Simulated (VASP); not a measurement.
# AlN (P6_3mc) in VASP: single point with PBE0

Aim: the single point of AlN with PBE0.

Program: VASP 6.6.1. These are calculated values, not measurements. Logs are shortened: lines on timing, memory, paths and dates and some standing lists are left out, and cuts for length are marked.

## 1. The cell of the first run

Symmetry: P6_3mc, No. 186, hexagonal system. Conventional cell: a = 3.097 Å, b = 3.097 Å, c = 10.034 Å, α = 90.00°, β = 90.00°, γ = 120.00°. Al (site symmetry 3m) has 4 N at 1.89 to 1.90 Å within 2.5 Å. Al (site symmetry 3m) has 4 N at 1.89 Å within 2.5 Å. N (site symmetry 3m) has 4 Al at 1.89 to 1.90 Å within 2.5 Å. N (site symmetry 3m) has 4 Al at 1.89 Å within 2.5 Å.

## 2. Single point, PBE0

The input, POSCAR:

```
AlN
1.0
    3.0971640999      0.0000000000      0.0000000000
   -1.5485820500      2.6822227902      0.0000000000
    0.0000000000      0.0000000000     10.0339471204
Al N
4 4
Direct
    0.0000000000      0.0000000000     -0.0012653835
    0.3333333333      0.6666666667      0.2498392703
    0.0000000000      0.0000000000      0.4987346165
    0.6666666667      0.3333333333      0.7498392703
    0.0000000000      0.0000000000      0.1882105659
    0.3333333333      0.6666666667      0.4382155474
    0.0000000000      0.0000000000      0.6882105659
    0.6666666667      0.3333333333      0.9382155474
```

The input, INCAR.step1:

```
PREC = Accurate
ENCUT = 520
EDIFF = 1E-5
ISMEAR = 0
SIGMA = 0.01
LREAL = False
LASPH = True
NELM = 120
ALGO = Normal
ISIF = 2
LWAVE = True
LCHARG = False
GGA = PE
NBANDS = 26
GGA_COMPAT = False
```

The input, INCAR.step2:

```
PREC = Accurate
ENCUT = 520
EDIFF = 1E-6
ISMEAR = 0
SIGMA = 0.01
LREAL = False
LASPH = True
NELM = 120
ALGO = Normal
ISIF = 2
LWAVE = False
LCHARG = False
GGA = PE
LHFCALC = True
AEXX = 0.25
PRECFOCK = Normal
ISTART = 1
NBANDS = 26
GGA_COMPAT = False
```

The input, KPOINTS:

```
regular mesh
0
Gamma
  6 6 2
```

Potentials or basis: VASP PAW PBE potentials, release 64 (Al, N).

On the command line:

```bash
$ cat potpaw_PBE.64/Al/POTCAR potpaw_PBE.64/N/POTCAR > POTCAR
$ cp INCAR.step1 INCAR
$ mpirun -np 1 vasp_std > vasp.out
$ cp INCAR.step2 INCAR
$ mpirun -np 1 vasp_std > vasp.out
```

OUTCAR:

```text
PREC = Accurate
   ENCUT = 520
   EDIFF = 1E-6
   ISMEAR = 0
   LREAL = False
   LASPH = True
   NELM = 120
   ISIF = 2
   GGA = PE
   LHFCALC = True
   AEXX = 0.25
   PRECFOCK = Normal
   ISTART = 1

 ion  position               nearest neighbor table
   1  0.000  0.000  0.999-   8 1.89   8 1.89   8 1.89   5 1.90   4 3.07   4 3.07   4 3.07   2 3.09
                             2 3.09   2 3.09
   2  0.333  0.667  0.250-   6 1.89   5 1.89   5 1.89   5 1.89   3 3.07   3 3.07   3 3.07   1 3.09
                             1 3.09   1 3.09
   3  0.000  0.000  0.499-   6 1.89   6 1.89   6 1.89   7 1.90   2 3.07   2 3.07   2 3.07   4 3.09
                             4 3.09   4 3.09
   4  0.667  0.333  0.750-   8 1.89   7 1.89   7 1.89   7 1.89   1 3.07   1 3.07   1 3.07   3 3.09
                             3 3.09   3 3.09
   5  0.000  0.000  0.188-   2 1.89   2 1.89   2 1.89   1 1.90
   6  0.333  0.667  0.438-   3 1.89   3 1.89   3 1.89   2 1.89
   7  0.000  0.000  0.688-   4 1.89   4 1.89   4 1.89   3 1.90
   8  0.667  0.333  0.938-   1 1.89   1 1.89   1 1.89   4 1.89

  LATTYP: Found a hexagonal cell.
 ALAT       =     3.0971640999
 C/A-ratio  =     3.2397208533

  Lattice vectors:

 A1 = (   3.0971640999,   0.0000000000,   0.0000000000)
 A2 = (  -1.5485820500,   2.6822227902,   0.0000000000)
 A3 = (   0.0000000000,   0.0000000000,  10.0339471204)

Analysis of symmetry for initial positions (statically):
=====================================================================
 Subroutine PRICEL returns:
 Original cell was already a primitive cell.

 Routine SETGRP: Setting up the symmetry group for a
 hexagonal supercell.

 Subroutine GETGRP returns: Found 12 space group operations
 (whereof  6 operations were pure point group operations)
 out of a pool of 24 trial point group operations.

The static configuration has the point symmetry C_3v.
 The point group associated with its full space group is C_6v.

Analysis of symmetry for dynamics (positions and initial velocities):
=====================================================================
 Subroutine PRICEL returns:
 Original cell was already a primitive cell.

 Routine SETGRP: Setting up the symmetry group for a
 hexagonal supercell.

 Subroutine GETGRP returns: Found 12 space group operations
 (whereof  6 operations were pure point group operations)
 out of a pool of 24 trial point group operations.

The dynamic configuration has the point symmetry C_3v.
 The point group associated with its full space group is C_6v.

 Subroutine INISYM returns: Found 12 space group operations
 (whereof  6 operations are pure point group operations),
 and found     1 'primitive' translations

----------------------------------------------------------------------------------------

                                     Primitive cell

  volume of cell :      83.3548

  direct lattice vectors                    reciprocal lattice vectors
     3.097164100  0.000000000  0.000000000     0.322876014  0.186412554  0.000000000
    -1.548582050  2.682222790  0.000000000     0.000000000  0.372825107  0.000000000
     0.000000000  0.000000000 10.033947120     0.000000000  0.000000000  0.099661677

  length of vectors
     3.097164100  3.097164100 10.033947120     0.372825107  0.372825107  0.099661677

  position of ions in fractional coordinates (direct lattice)
     0.000000000  0.000000000  0.998734617
     0.333333333  0.666666667  0.249839270
     0.000000000  0.000000000  0.498734617
     0.666666667  0.333333333  0.749839270
     0.000000000  0.000000000  0.188210566
     0.333333333  0.666666667  0.438215547
     0.000000000  0.000000000  0.688210566
     0.666666667  0.333333333  0.938215547

  ion indices of the primitive-cell ions
   primitive index   ion index
                 1           1
                 2           2
                 3           3
                 4           4
                 5           5
                 6           6
                 7           7
                 8           8

----------------------------------------------------------------------------------------

 KPOINTS: regular mesh

Automatic generation of k-mesh.
 Grid dimensions read from file:
 generate k-points for:    6    6    2

 Generating k-lattice:

  Cartesian coordinates                     Fractional coordinates (reciprocal lattice)
     0.053812669  0.031068759  0.000000000     0.166666667  0.000000000  0.000000000
     0.000000000  0.062137518  0.000000000     0.000000000  0.166666667  0.000000000
     0.000000000  0.000000000  0.049830839     0.000000000  0.000000000  0.500000000

  Length of vectors
     0.062137518  0.062137518  0.049830839

  Shift w.r.t. Gamma in fractional coordinates (k-lattice)
     0.000000000  0.000000000  0.000000000

 Subroutine IBZKPT returns following result:
 ===========================================

 Found     14 irreducible k-points:

 Following reciprocal coordinates:
            Coordinates               Weight
  0.000000  0.000000  0.000000      1.000000
  0.166667  0.000000  0.000000      6.000000
  0.333333  0.000000  0.000000      6.000000
  0.500000  0.000000  0.000000      3.000000
  0.166667  0.166667  0.000000      6.000000
  0.333333  0.166667  0.000000     12.000000
  0.333333  0.333333  0.000000      2.000000
  0.000000  0.000000  0.500000      1.000000
  0.166667  0.000000  0.500000      6.000000
  0.333333  0.000000  0.500000      6.000000
  0.500000  0.000000  0.500000      3.000000
  0.166667  0.166667  0.500000      6.000000
  0.333333  0.166667  0.500000     12.000000
  0.333333  0.333333  0.500000      2.000000
   k-points           NKPTS =     14   k-points in BZ     NKDIM =     72   number of bands    NBANDS=     26
   number of dos      NEDOS =    301   number of ions     NIONS =      8
   total plane-waves  NPLWV =  46080
   dimension x,y,z NGX =    24 NGY =   24 NGZ =   80
   dimension x,y,z NGXF=    48 NGYF=   48 NGZF=  160
   ions per type =               4   4
   NGX,Y,Z   is equivalent  to a cutoff of  12.88, 12.88, 13.25 a.u.
   NGXF,Y,Z  is equivalent  to a cutoff of  25.76, 25.76, 26.51 a.u.
 SYSTEM =  unknown system
   PREC   = accura    normal or accurate (medium, high low for compatibility)
   ISTART =      1    job   : 0-new  1-cont  2-samecut
   ICHARG =      0    charge: 1-file 2-atom 10-const
   ISPIN  =      1    spin polarized calculation?
   LNONCOLLINEAR =      F non collinear calculations
   LSORBIT =      F    spin-orbit coupling
   LASPH  =      T    aspherical Exc in radial PAW
   ENCUT  =  520.0 eV  38.22 Ry    6.18 a.u.   5.76  5.76 18.66*2*pi/ulx,y,z
   NELM   =    120;   NELMIN=  2; NELMDL=  0     # of ELM steps
   EDIFF  = 0.1E-05   stopping-criterion for ELM
   LREAL  =      F    real-space projection
   EDIFFG = 0.1E-04   stopping-criterion for IOM
   NSW    =      0    number of steps for IOM
   IBRION =     -1    ionic relax: 0-MD 1-quasi-New 2-CG
   NFREE  =      0    steps in history (QN), initial steepest desc. (CG)
   ISIF   =      2    stress and relaxation
   ISYM   =      3    0-nonsym 1-usesym 2-fastsym
   POTIM  = 0.5000    time-step for ionic-motion
   TEBEG  =    0.0;   TEEND  =   0.0 temperature during run
   PSTRESS=    0.0 pullay stress
   NELECT =      32.0000    total number of electrons
   NUPDOWN=      -1.0000    fix difference up-down
   EMIN   =  10.00;   EMAX   =-10.00  energy-range for DOS
   EFERMI =   0.00;   METHOD = LEGACY
   ISMEAR =     0;   SIGMA  =   0.01  broadening in eV -4-tet -1-fermi 0-gaus
   EFERMI_NEDOS =   21; number of points for ismear=-14 and -15
   IALGO  =     38    algorithm
   IMIX   =      1    mixing-type and parameters
     AMIX     =   0.40;   BMIX     =  1.00
     AMIX_MAG =   1.60;   BMIX_MAG =  1.00
  volume/ion in A,a.u.               =      10.42        70.31
  Fermi-wavevector in a.u.,A,eV,Ry     =   1.189820  2.248433 19.261376  1.415671
  Thomas-Fermi vector in A             =   2.325919
   LORBIT       =      0    0 simple, 1 ext, 2 COOP (PROOUT), +10 PAW based schemes
   GGA     = PE    functional components
   LHFCALC =     T    Hartree Fock is set to
   PRECFOCK=normal    Normal, Fast or Accurate (Low or Medium for compatibility)
   ENCUT4O =  -1.0   cutoff for four orbital integrals eV
   NKREDX  =     1    reduce k-point grid by
   NKREDY  =     1    reduce k-point grid by
   NKREDZ  =     1    reduce k-point grid by
   AEXX    =    0.2500 exact exchange contribution
   HFSCREEN=    0.0000 screening length (either q_TF or 0.3 A-1)
   HFSCREENC=   0.0000 screening length for correlation (either q_TF or 0.3 A-1)
   ENCUTFOCK=  -1.0 apply spherical cutoff to Coloumb kernel
   IVDW    =     0    specifies the selected vdW correction
   LEPSILON=     F    determine dielectric tensor
   LRPA    =     F    only Hartree local field effects (RPA)
 non-spin polarized calculation
 Gauss-broadening in eV      SIGMA  =   0.01
  energy-cutoff  :      520.00
  volume of cell :       83.35
 maximum number of plane-waves:      2254
 NGX is ok and might be reduce to    24

 number of electron      31.9999996 magnetization

 Free energy of the ion-electron system (eV)
  ---------------------------------------------------
  ext. energy  EPLUGINS =         0.00000000
  ---------------------------------------------------
  free energy    TOTEN  =       -73.37788332 eV

  energy without entropy =      -73.37788332  energy(sigma->0) =      -73.37788332

 E-fermi :   4.8264     XC(G=0):  -8.6054

 val. band max:        4.7527592374   @ k =   0.0000   0.0000   0.0000
 cond. band min:      10.8092947230   @ k =   0.5000   0.0000   0.0000
 fundamental gap:      6.0565354856
 Fermi energy:         4.8263941296

 k-point     1 :       0.0000    0.0000    0.0000
  band No.  band energies     occupation
      1     -11.8642      2.00000
      2     -10.9531      2.00000
      3     -10.9153      2.00000
      4      -9.6284      2.00000
      5      -1.7113      2.00000
      6       1.1445      2.00000
[... 18 lines left out ...]
     25      18.2354      0.00000
     26      18.8845      0.00000

 k-point     2 :       0.1667    0.0000    0.0000
  band No.  band energies     occupation
      1     -11.4864      2.00000
      2     -10.6282      2.00000
      3     -10.5902      2.00000
      4      -9.4179      2.00000
      5      -1.2461      2.00000
      6       0.9666      2.00000
[... 18 lines left out ...]
     25      18.2964      0.00000
     26      19.2650      0.00000

 k-point     3 :       0.3333    0.0000    0.0000
  band No.  band energies     occupation
      1     -10.5119      2.00000
      2      -9.8557      2.00000
      3      -9.8189      2.00000
      4      -9.0333      2.00000
      5      -0.5724      2.00000
      6      -0.3132      2.00000
[... 18 lines left out ...]
     25      18.4997      0.00000
     26      18.6871      0.00000

 k-point     4 :       0.5000    0.0000    0.0000
  band No.  band energies     occupation
      1      -9.7142      2.00000
      2      -9.3903      2.00000
      3      -9.3511      2.00000
      4      -8.9994      2.00000
      5      -1.6048      2.00000
      6      -1.2042      2.00000
[... 18 lines left out ...]
     25      18.1825      0.00000
     26      19.0310      0.00000
[... 206 lines left out ...]
      1     -10.5981      2.00000
      2     -10.5981      2.00000
      3      -9.4150      2.00000
      4      -9.4150      2.00000
      5      -0.2106      2.00000
      6      -0.2106      2.00000
[... 18 lines left out ...]
     25      18.2189      0.00000
     26      18.2189      0.00000

 k-point    13 :       0.3333    0.1667    0.5000
  band No.  band energies     occupation
      1      -9.6827      2.00000
      2      -9.6827      2.00000
      3      -9.0731      2.00000
      4      -9.0731      2.00000
      5      -0.7698      2.00000
      6      -0.7698      2.00000
[... 18 lines left out ...]
     25      18.6514      0.00000
     26      18.6514      0.00000

 k-point    14 :       0.3333    0.3333    0.5000
  band No.  band energies     occupation
      1      -9.1617      2.00000
      2      -9.1617      2.00000
      3      -9.1379      2.00000
      4      -9.1379      2.00000
      5      -0.4039      2.00000
      6      -0.4039      2.00000
[... 18 lines left out ...]
     25      19.4176      0.00000
     26      19.4181      0.00000

------------------------ aborting loop because EDIFF is reached ----------------------------------------

  FORCE on cell =-STRESS in cart. coord.  units (eV):
  Direction    XX          YY          ZZ          XY          YZ          ZX
  --------------------------------------------------------------------------------------
  -------------------------------------------------------------------------------------
  Total       -0.4080822     -0.4080822     -0.4594595      0.0000000      0.0000000      0.0000000
  in kB       -7.8438154     -7.8438154     -8.8313474      0.0000000      0.0000000      0.0000000
  external PRESSURE =      -8.1729928 kB  Pullay stress =       0.0000000 kB

 VOLUME and BASIS-vectors are now :
 -----------------------------------------------------------------------------
  energy-cutoff  :      520.00
  volume of cell :       83.35
      direct lattice vectors                 reciprocal lattice vectors
     3.097164100  0.000000000  0.000000000     0.322876014  0.186412554  0.000000000
    -1.548582050  2.682222790  0.000000000     0.000000000  0.372825107  0.000000000
     0.000000000  0.000000000 10.033947120     0.000000000  0.000000000  0.099661677

 POSITION                                       TOTAL-FORCE (eV/Angst)
 -----------------------------------------------------------------------------------
      0.00000      0.00000     10.02125         0.000000      0.000000     -0.005910
     -0.00000      1.78815      2.50687         0.000000     -0.000000     -0.002409
      0.00000      0.00000      5.00428         0.000000     -0.000000     -0.005910
      1.54858      0.89407      7.52385         0.000000      0.000000     -0.002409
      0.00000      0.00000      1.88849         0.000000     -0.000000      0.004213
     -0.00000      1.78815      4.39703        -0.000000      0.000000      0.004106
      0.00000      0.00000      6.90547        -0.000000     -0.000000      0.004213
      1.54858      0.89407      9.41401         0.000000     -0.000000      0.004106
 -----------------------------------------------------------------------------------
    total drift:                               -0.000000      0.000001     -0.000372

  FREE ENERGIE OF THE ION-ELECTRON SYSTEM (eV)
  ---------------------------------------------------
  free  energy   TOTEN  =       -73.3778833218 eV

  energy  without entropy=      -73.3778833218  energy(sigma->0) =      -73.37788332
```

Wall time 47 min (1 thread of Intel Xeon Platinum 8488C (Sapphire Rapids), shared host); peak memory 0.23 GiB.

What came out:

```yaml
Free_energy: -73.3779 eV
Pressure: -0.8 GPa
Largest_force: 0.006 eV/Å
Band_gap_on_the_k_mesh: 6.06 eV (least direct gap 6.30 eV)
```

Forces in eV/Å, atoms in the order of the input:
```
Al   0.000  0.000 -0.006
Al   0.000  0.000 -0.002
Al   0.000  0.000 -0.006
Al   0.000  0.000 -0.002
N    0.000  0.000  0.004
N    0.000  0.000  0.004
N    0.000  0.000  0.004
N    0.000  0.000  0.004
```

Caveat: the PAW data sets were made with another functional, which shifts forces and pressure a little. A k mesh can miss the band edges.
